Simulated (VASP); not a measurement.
# TaH (Cmmm) in VASP: relaxation of cell and atoms with PBE

Aim: the relaxation of cell and atoms of TaH with PBE.

Everything below comes from runs of VASP 6.6.1. Logs are shortened: lines on timing, memory, paths and dates and some standing lists are left out, and cuts for length are marked.

**1. The cell of the first run**

It takes space group Cmmm (No. 65, orthorhombic). Conventional cell: a = 3.267 Å, b = 4.446 Å, c = 3.825 Å, α = 90.00°, β = 90.00°, γ = 90.00°. Within 3.3 Å of Ta (site symmetry mmm) lie 8 H at 2.52 to 2.93 Å and 6 Ta at 2.76 to 3.27 Å. Within 3.3 Å of H (site symmetry mmm) lie 8 Ta at 2.52 to 2.93 Å and 6 H at 2.76 to 3.27 Å.

The cell was generated, and may not be a known phase.

**2. Relaxation of cell and atoms, PBE**

Input file INCAR:

```
SYSTEM = TaH
ALGO = Normal
EDIFF = 1E-7
EDIFFG = -0.08
ENCUT = 500
GGA = PE
GGA_COMPAT = .False.
IBRION = 2
ISIF = 3
ISMEAR = 0
LASPH = .True.
LCHARG = .False.
LREAL = .False.
LWAVE = .False.
NELM = 120
NELMIN = 4
NSW = 36
PREC = Accurate
SIGMA = 0.2
```

Input file KPOINTS:

```
k-points
0
Gamma
  7 7 5
  0 0 0
```

Input file POSCAR:

```
TaH
1.0
    1.6334335900     -2.2230164200      0.0000000000
    1.6334335900      2.2230164200      0.0000000000
    0.0000000000      0.0000000000      3.8251470600
Ta H
1 1
Direct
    0.5000000000      0.5000000000      0.0000000000
    0.0000000000      0.0000000000      0.5000000000
```

Potentials or basis: VASP PAW PBE potentials, release 64 (Ta_pv, H).

Launch:

```sh
$ cat potpaw_PBE.64/Ta_pv/POTCAR potpaw_PBE.64/H/POTCAR > POTCAR
$ mpirun -np 1 vasp_std > vasp.out
```

OUTCAR:

```text
SYSTEM = TaH
   EDIFF = 1E-7
   EDIFFG = -0.08
   ENCUT = 500
   GGA = PE
   IBRION = 2
   ISIF = 3
   ISMEAR = 0
   LASPH = .True.
   LREAL = .False.
   NELM = 120
   NELMIN = 4
   NSW = 36
   PREC = Accurate

 ion  position               nearest neighbor table
   1  0.500  0.500  0.000-
   2  0.000  0.000  0.500-

  LATTYP: Found a base centered orthorhombic cell.
 ALAT       =     3.2668671800
 B/A-ratio  =     1.3609469241
 C/A-ratio  =     1.1708915145

  Lattice vectors:

 A1 = (   1.6334335900,  -2.2230164200,   0.0000000000)
 A2 = (   1.6334335900,   2.2230164200,   0.0000000000)
 A3 = (   0.0000000000,   0.0000000000,   3.8251470600)

Analysis of symmetry for initial positions (statically):
=====================================================================
 Subroutine PRICEL returns:
 Original cell was already a primitive cell.

 Routine SETGRP: Setting up the symmetry group for a
 base centered orthorhombic supercell.

 Subroutine GETGRP returns: Found  8 space group operations
 (whereof  8 operations were pure point group operations)
 out of a pool of  8 trial point group operations.

The static configuration has the point symmetry D_2h.

Analysis of symmetry for dynamics (positions and initial velocities):
=====================================================================
 Subroutine PRICEL returns:
 Original cell was already a primitive cell.

 Routine SETGRP: Setting up the symmetry group for a
 base centered orthorhombic supercell.

 Subroutine GETGRP returns: Found  8 space group operations
 (whereof  8 operations were pure point group operations)
 out of a pool of  8 trial point group operations.

The dynamic configuration has the point symmetry D_2h.

 Subroutine INISYM returns: Found  8 space group operations
 (whereof  8 operations are pure point group operations),
 and found     1 'primitive' translations

----------------------------------------------------------------------------------------

                                     Primitive cell

  volume of cell :      27.7794

  direct lattice vectors                    reciprocal lattice vectors
     1.633433590 -2.223016420  0.000000000     0.306103660 -0.224919616  0.000000000
     1.633433590  2.223016420  0.000000000     0.306103660  0.224919616  0.000000000
     0.000000000  0.000000000  3.825147060     0.000000000  0.000000000  0.261427857

  length of vectors
     2.758606042  2.758606042  3.825147060     0.379852977  0.379852977  0.261427857

  position of ions in fractional coordinates (direct lattice)
     0.500000000  0.500000000  0.000000000
     0.000000000  0.000000000  0.500000000

  ion indices of the primitive-cell ions
   primitive index   ion index
                 1           1
                 2           2

----------------------------------------------------------------------------------------

 KPOINTS: k-points

Automatic generation of k-mesh.
 Grid dimensions read from file:
 generate k-points for:    7    7    5

 Generating k-lattice:

  Cartesian coordinates                     Fractional coordinates (reciprocal lattice)
     0.043729094 -0.032131374  0.000000000     0.142857143  0.000000000  0.000000000
     0.043729094  0.032131374  0.000000000     0.000000000  0.142857143  0.000000000
     0.000000000  0.000000000  0.052285571     0.000000000  0.000000000  0.200000000

  Length of vectors
     0.054264711  0.054264711  0.052285571

  Shift w.r.t. Gamma in fractional coordinates (k-lattice)
     0.000000000  0.000000000  0.000000000

 Subroutine IBZKPT returns following result:
 ===========================================

 Found     48 irreducible k-points:

 Following reciprocal coordinates:
            Coordinates               Weight
  0.000000  0.000000  0.000000      1.000000
  0.142857 -0.000000  0.000000      4.000000
  0.285714 -0.000000  0.000000      4.000000
  0.428571 -0.000000  0.000000      4.000000
  0.142857  0.142857  0.000000      2.000000
  0.285714  0.142857  0.000000      4.000000
[... 16 lines left out ...]
  0.428571  0.142857  0.200000      8.000000
 -0.428571  0.142857  0.200000      8.000000
 [... further k-points ...]
   k-points           NKPTS =     48   k-points in BZ     NKDIM =     48   number of bands    NBANDS=     10
   number of dos      NEDOS =    301   number of ions     NIONS =      2
   total plane-waves  NPLWV =  11200
   dimension x,y,z NGX =    20 NGY =   20 NGZ =   28
   dimension x,y,z NGXF=    40 NGYF=   40 NGZF=   56
   ions per type =               1   1
   NGX,Y,Z   is equivalent  to a cutoff of  12.05, 12.05, 12.17 a.u.
   NGXF,Y,Z  is equivalent  to a cutoff of  24.11, 24.11, 24.34 a.u.
 SYSTEM =  TaH
   PREC   = accura    normal or accurate (medium, high low for compatibility)
   ISTART =      0    job   : 0-new  1-cont  2-samecut
   ICHARG =      2    charge: 1-file 2-atom 10-const
   ISPIN  =      1    spin polarized calculation?
   LNONCOLLINEAR =      F non collinear calculations
   LSORBIT =      F    spin-orbit coupling
   LASPH  =      T    aspherical Exc in radial PAW
   ENCUT  =  500.0 eV  36.75 Ry    6.06 a.u.   5.03  5.03  6.97*2*pi/ulx,y,z
   NELM   =    120;   NELMIN=  4; NELMDL= -5     # of ELM steps
   EDIFF  = 0.1E-06   stopping-criterion for ELM
   LREAL  =      F    real-space projection
   EDIFFG = -.8E-01   stopping-criterion for IOM
   NSW    =     36    number of steps for IOM
   IBRION =      2    ionic relax: 0-MD 1-quasi-New 2-CG
   NFREE  =      1    steps in history (QN), initial steepest desc. (CG)
   ISIF   =      3    stress and relaxation
   ISYM   =      2    0-nonsym 1-usesym 2-fastsym
   POTIM  = 0.5000    time-step for ionic-motion
   TEBEG  =    0.0;   TEEND  =   0.0 temperature during run
   PSTRESS=    0.0 pullay stress
   NELECT =      12.0000    total number of electrons
   NUPDOWN=      -1.0000    fix difference up-down
   EMIN   =  10.00;   EMAX   =-10.00  energy-range for DOS
   EFERMI =   0.00;   METHOD = LEGACY
   ISMEAR =     0;   SIGMA  =   0.20  broadening in eV -4-tet -1-fermi 0-gaus
   EFERMI_NEDOS =   21; number of points for ismear=-14 and -15
   IALGO  =     38    algorithm
   IMIX   =      4    mixing-type and parameters
     AMIX     =   0.40;   BMIX     =  1.00
     AMIX_MAG =   1.60;   BMIX_MAG =  1.00
  volume/ion in A,a.u.               =      13.89        93.73
  Fermi-wavevector in a.u.,A,eV,Ry     =   1.237545  2.338622 20.837577  1.531519
  Thomas-Fermi vector in A             =   2.372108
   LORBIT       =      0    0 simple, 1 ext, 2 COOP (PROOUT), +10 PAW based schemes
   GGA     = PE    functional components
   LHFCALC =     F    Hartree Fock is set to
   AEXX    =    0.0000 exact exchange contribution
   IVDW    =     0    specifies the selected vdW correction
   LEPSILON=     F    determine dielectric tensor
   LRPA    =     F    only Hartree local field effects (RPA)
 conjugate gradient relaxation of ions
 non-spin polarized calculation
 Gauss-broadening in eV      SIGMA  =   0.20
  energy-cutoff  :      500.00
  volume of cell :       27.78
 maximum number of plane-waves:       717
   NGX = 11   NGY = 11   NGZ = 13

--------------------------------------- Ionic step        1  -------------------------------------------

 number of electron      11.9999998 magnetization

 Free energy of the ion-electron system (eV)
  ---------------------------------------------------
  ext. energy  EPLUGINS =         0.00000000
  ---------------------------------------------------
  free energy    TOTEN  =       -13.16599076 eV

  energy without entropy =      -13.13311944  energy(sigma->0) =      -13.14955510

 E-fermi :   3.5297     XC(G=0): -10.8929

 val. band max:        3.4122490162   @ k =   0.2857   0.2857   0.0000
 cond. band min:       3.5505418992   @ k =   0.2857  -0.0000   0.2000
 fundamental gap:      0.1382928829
 Fermi energy:         3.5296893732

 k-point     1 :       0.0000    0.0000    0.0000
  band No.  band energies     occupation
      1     -31.3137      2.00000
      2     -30.4527      2.00000
      3     -30.2395      2.00000
      4      -5.0038      2.00000
      5       0.2674      2.00000
      6       2.0002      2.00000
      7       7.0189      0.00000
      8       7.1583      0.00000
      9       7.8910      0.00000
     10       7.9662      0.00000
[... 287 lines left out ...]
 k-point    24 :      -0.4286    0.1429    0.2000
  band No.  band energies     occupation
      1     -31.3775      2.00000
      2     -31.1821      2.00000
      3     -30.5200      2.00000
      4      -1.3629      2.00000
      5       1.3214      2.00000
      6       2.6790      2.00000
      7       3.5764      0.74121
      8       5.7545      0.00000
      9       7.0195      0.00000
     10       9.7572      0.00000

 [... further k-points ...]
[... 5 lines left out ...]
  --------------------------------------------------------------------------------------
  -------------------------------------------------------------------------------------
  Total       -3.4524540     -0.2674526     -4.5414072      0.0000000      0.0000000      0.0000000
  in kB     -199.1206038    -15.4253525   -261.9260809      0.0000000      0.0000000      0.0000000
  external PRESSURE =    -158.8240124 kB  Pullay stress =       0.0000000 kB
[... 89 lines left out ...]
  FREE ENERGIE OF THE ION-ELECTRON SYSTEM (eV)
  ---------------------------------------------------
  free  energy   TOTEN  =       -13.7435545454 eV

  energy  without entropy=      -13.7134544458  energy(sigma->0) =      -13.72850450

[... ionic steps 4 to 11 ...]

--------------------------------------- Ionic step       12  -------------------------------------------

 number of electron      11.9999999 magnetization

------------------------ aborting loop because EDIFF is reached ----------------------------------------
[... 67 lines left out ...]
--------------------------------------- Ionic step       14  -------------------------------------------

 number of electron      11.9999996 magnetization

 Free energy of the ion-electron system (eV)
  ---------------------------------------------------
  ext. energy  EPLUGINS =         0.00000000
  ---------------------------------------------------
  free energy    TOTEN  =       -14.59182967 eV

  energy without entropy =      -14.57497560  energy(sigma->0) =      -14.58340263

 E-fermi :   5.2234     XC(G=0): -11.8707

 val. band max:        5.1840192336   @ k =   0.2857   0.1429   0.2000
 cond. band min:       5.2909942464   @ k =   0.2857   0.1429   0.4000
 fundamental gap:      0.1069750127
 Fermi energy:         5.2234276770

 k-point     1 :       0.0000    0.0000    0.0000
  band No.  band energies     occupation
      1     -29.1468      2.00000
      2     -29.0647      2.00000
      3     -28.8713      2.00000
      4      -5.2790      2.00000
      5       1.8389      2.00000
      6       3.2818      2.00000
      7       6.8755      0.00000
      8       9.5689      0.00000
      9      10.0917      0.00000
     10      15.4545      0.00000
[... 287 lines left out ...]
 k-point    24 :      -0.4286    0.1429    0.2000
  band No.  band energies     occupation
      1     -29.5772      2.00000
      2     -29.2954      2.00000
      3     -29.2483      2.00000
      4      -1.8100      2.00000
      5       2.3067      2.00000
      6       4.7006      1.99978
      7       5.8775      0.00000
      8       6.4897      0.00000
      9       9.5412      0.00000
     10      13.6087      0.00000

 [... further k-points ...]
[... 5 lines left out ...]
  --------------------------------------------------------------------------------------
  -------------------------------------------------------------------------------------
  Total        0.0557290     -0.1403933     -0.0596539      0.0000000      0.0000000      0.0000000
  in kB        3.9483290     -9.9466780     -4.2264016      0.0000000      0.0000000      0.0000000
  external PRESSURE =      -3.4082502 kB  Pullay stress =       0.0000000 kB
[... 17 lines left out ...]
  FREE ENERGIE OF THE ION-ELECTRON SYSTEM (eV)
  ---------------------------------------------------
  free  energy   TOTEN  =       -14.5918296744 eV

  energy  without entropy=      -14.5749755952  energy(sigma->0) =      -14.58340263

 reached required accuracy - stopping structural energy minimisation
```

Wall time 2.1 min (1 thread of Intel Xeon (Emerald Rapids), shared host); peak memory 0.15 GiB.

What came out:

```
Free energy                           : -14.5918 eV
Relaxed volume                        : 11.31 Å³/atom
Relaxed cell                          : a = 3.135 Å, b = 3.135 Å, c = 2.878 Å, α = 90.00°, β = 90.00°, γ = 126.95°
Space group after relaxing (to 0.1 Å) : Cmmm (No. 65)
Pressure after relaxing               : -0.3 GPa
Band gap on the k mesh                : zero (bands 6 and 7 overlap by 0.67 eV)
```

Final structure:
```cif
data_structure
_symmetry_space_group_name_H-M 'P 1'
_symmetry_Int_Tables_number 1
_cell_length_a 3.1353
_cell_length_b 3.1353
_cell_length_c 2.8785
_cell_angle_alpha 90.000
_cell_angle_beta 90.000
_cell_angle_gamma 126.946
_cell_volume 22.61
loop_
_atom_site_label
_atom_site_type_symbol
_atom_site_fract_x
_atom_site_fract_y
_atom_site_fract_z
_atom_site_occupancy
Ta1 Ta 0.50000 0.50000 0.00000 1
H1 H 0.00000 0.00000 0.50000 1
```

Caveat: the volume moved by over 15 % at a fixed basis, so the end points are rough; spin-orbit coupling is left out, which moves the levels of the heavy elements.

The gap in the log of VASP goes by the Fermi energy; the results here count the filled bands.